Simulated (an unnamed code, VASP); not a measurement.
# Zr2NbN3: VASP beside the unnamed code

The input INCAR:

```
SYSTEM = Zr2NbN3
PREC = Accurate
ENCUT = 600
EDIFF = 1E-7
ISMEAR = 0
SIGMA = 0.1
LREAL = .False.
LASPH = .True.
NELM = 100
ALGO = Normal
ISIF = 3
LWAVE = .False.
LCHARG = .False.
GGA = PE
IBRION = 2
NSW = 90
EDIFFG = -0.04
```

File KPOINTS:

```
Automatic mesh
0
Gamma
  6 6 6
  0 0 0
```

The input POSCAR:

```
Zr2NbN3
1.0
    5.3669653672      0.0000000000      0.0000000000
   -2.6834826836      4.6479283493      0.0000000000
    0.0000000000      0.0000000000      3.0935459138
Zr Nb N
2 1 3
Direct
    0.3333333333      0.6666666667      0.0000000000
    0.6666666667      0.3333333333      0.0000000000
    0.0000000000      0.0000000000      0.5000000000
    0.5000000000      0.0000000000      0.5000000000
    0.0000000000      0.5000000000      0.5000000000
    0.5000000000      0.5000000000      0.5000000000
```

Input for the unnamed code:

```yaml
crystal:
  lattice:
    - [5.3669653672, 0.0, 0.0]
    - [-2.6834826836, 4.6479283493, 0.0]
    - [0.0, 0.0, 3.0935459138]
  atoms:
    - { symbol: Zr, position: [0.3333333333, 0.6666666667, 0.0] }
    - { symbol: Zr, position: [0.6666666667, 0.3333333333, 0.0] }
    - { symbol: Nb, position: [0.0, 0.0, 0.5] }
    - { symbol: "N", position: [0.5, 0.0, 0.5] }
    - { symbol: "N", position: [0.0, 0.5, 0.5] }
    - { symbol: "N", position: [0.5, 0.5, 0.5] }
basis:
  ecutwfc: 420
kpoints:
  mp_grid: { grid: [6, 6, 6] }
hamiltonian:
  xc: pbe
scf:
  occupations: { method: gaussian, width: 0.1 }
  lower_state_search: "off"
output:
  forces: true
  stress: true
  eigenvalues: true
relax:
  adjacent_minimum: "off"
  f_tol: 0.04
  max_steps: 70
  cell: { stress_tol: 0.4 }
```

Alike in both runs: task relaxation of cell and atoms; functional PBE; k mesh 6 × 6 × 6; occupations gaussian, width 0.1 eV; no spin polarisation.

```csv
,VASP,unnamed code
version,VASP 6.6.1,unnamed code
potentials or method,"VASP PAW PBE potentials, release 64 (Zr_sv, Nb_sv, N)","scalar-relativistic, plane waves, PAW"
plane-wave cutoff (eV),600,420
valence electrons in the cell,52,52
```

```csv
,VASP,unnamed code,unnamed code less VASP
"gap on the k mesh at the Fermi level, each at its own relaxed structure (eV)",none,none,-
relaxed volume (Å³/atom),12.96,12.97,+0.008
relaxed length of the cell vector where the two differ most in proportion (Å),5.427,5.429,+0.0026
```

A gap of «none» marks a metal or a gap that the smearing closes.

Cost of the runs:

- unnamed code: 24 s of wall time on 1 thread of an Intel Xeon Platinum 8175M (Skylake/Cascade Lake), started by `dft run input.yaml --threads 1 --pin off --max-ram 2560MiB --backend cpu --events-out ev --progress --plain --runs-dir out`.

Each run was timed once on a host shared with other jobs, which can slow it. The unnamed code's time covers its whole relaxation, of 4 steps. The unnamed code was a development build.
